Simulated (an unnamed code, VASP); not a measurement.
# Two plane-wave programs on Ta2N

File INCAR:

```
SYSTEM = Ta2N
PREC     = Accurate       ! precision mode
ENCUT    = 520            ! plane-wave cutoff, eV
EDIFF    = 1E-7           ! SCF threshold, eV
ISMEAR   = 0              ! smearing method
SIGMA    = 0.15           ! smearing width, eV
LREAL    = .False.        ! projectors in reciprocal space
LASPH    = .True.         ! aspherical terms in the spheres
NELM     = 60             ! most SCF steps
ALGO     = Normal         ! electronic algorithm
ISIF     = 2              ! what is computed and relaxed
LWAVE    = .False.        ! write WAVECAR
LCHARG   = .False.        ! write CHGCAR
GGA      = PE             ! functional
NBANDS   = 50             ! bands
```

Contents of KPOINTS:

```
Automatic mesh
0
Gamma
  9 9 8
  0 0 0
```

POSCAR

```
Ta2N
1.0
    5.4248118751      0.0000000000      0.0000000000
   -2.7124059375      4.6980248946      0.0000000000
    0.0000000000      0.0000000000      4.7553900897
Ta N
6 3
Direct
    0.6317886868      0.6317886868      0.7528547364
    0.0000000000      0.3682113132      0.7528547364
    0.3682113132      0.0000000000      0.7528547364
    0.3682113132      0.3682113132      0.2471452636
    0.0000000000      0.6317886868      0.2471452636
    0.6317886868      0.0000000000      0.2471452636
    0.6666666667      0.3333333333      0.5000000000
    0.3333333333      0.6666666667      0.5000000000
    0.0000000000      0.0000000000      0.0000000000
```

Input for the unnamed code:

```yaml
crystal:
  lattice:
    - [5.4248118751, 0.0, 0.0]
    - [-2.7124059375, 4.6980248946, 0.0]
    - [0.0, 0.0, 4.7553900897]
  atoms:
    - { symbol: Ta, position: [0.6317886868, 0.6317886868, 0.7528547364] }
    - { symbol: Ta, position: [0.0, 0.3682113132, 0.7528547364] }
    - { symbol: Ta, position: [0.3682113132, 0.0, 0.7528547364] }
    - { symbol: Ta, position: [0.3682113132, 0.3682113132, 0.2471452636] }
    - { symbol: Ta, position: [0.0, 0.6317886868, 0.2471452636] }
    - { symbol: Ta, position: [0.6317886868, 0.0, 0.2471452636] }
    - { symbol: "N", position: [0.6666666667, 0.3333333333, 0.5] }
    - { symbol: "N", position: [0.3333333333, 0.6666666667, 0.5] }
    - { symbol: "N", position: [0.0, 0.0, 0.0] }
basis:
  ecutwfc: 520.0
kpoints:
  mp_grid: { grid: [9, 9, 8] }
hamiltonian:
  xc: pbe
  pseudopotentials: { kind: paw, paw: { folder: soft_1 } }
scf:
  occupations: { method: gaussian, width: 0.15 }
output:
  forces: true
  stress: true
  eigenvalues: true
```

Alike in both runs: task single point; functional PBE; k mesh 9 × 9 × 8; occupations gaussian, width 0.15 eV; no spin polarisation.

|  | VASP | unnamed code |
| --- | --- | --- |
| version | VASP 6.6.1 | unnamed code |
| potentials or method | VASP PAW PBE potentials, release 64 (Ta_pv, N) | scalar-relativistic, plane waves, PAW |
| plane-wave cutoff (eV) | 520 | 520 |
| valence electrons in the cell | 81 | 93 |

|  | VASP | unnamed code | unnamed code less VASP |
| --- | --- | --- | --- |
| gap on the k mesh at the Fermi level (eV) | none | none | - |
| pressure (GPa) | 10.2 | 9.7 | -0.53 |
| traceless stress, the component that is largest in VASP (GPa) | 10.99 | 11.06 | +0.072 |
| rms of the force components (eV/Å) | 2.075 | 2.069 | -0.0064 |

Atom by atom the forces differ by 0.017 eV/Å (rms over components). A gap of «none» marks a metal or a gap that the smearing closes. VASP's potentials hold 81 valence electrons a cell and the unnamed code's 93, so a difference there can come from the potentials and not from the codes.

Spin-orbit coupling is off throughout.

Time and hardware:

- unnamed code: 7.9 s of wall time on 4 threads of an AMD EPYC 7B13 (Zen 3), started by `dft run input.yaml --threads 4 --pin off --max-ram 8192MiB --backend cpu --events-out ev --progress --plain --runs-dir out`.

Each time is that of a single run on a shared host, so it is rough. A run may also have computed things that aren't shown. The unnamed code was a development build. These times show the scale of the cost.
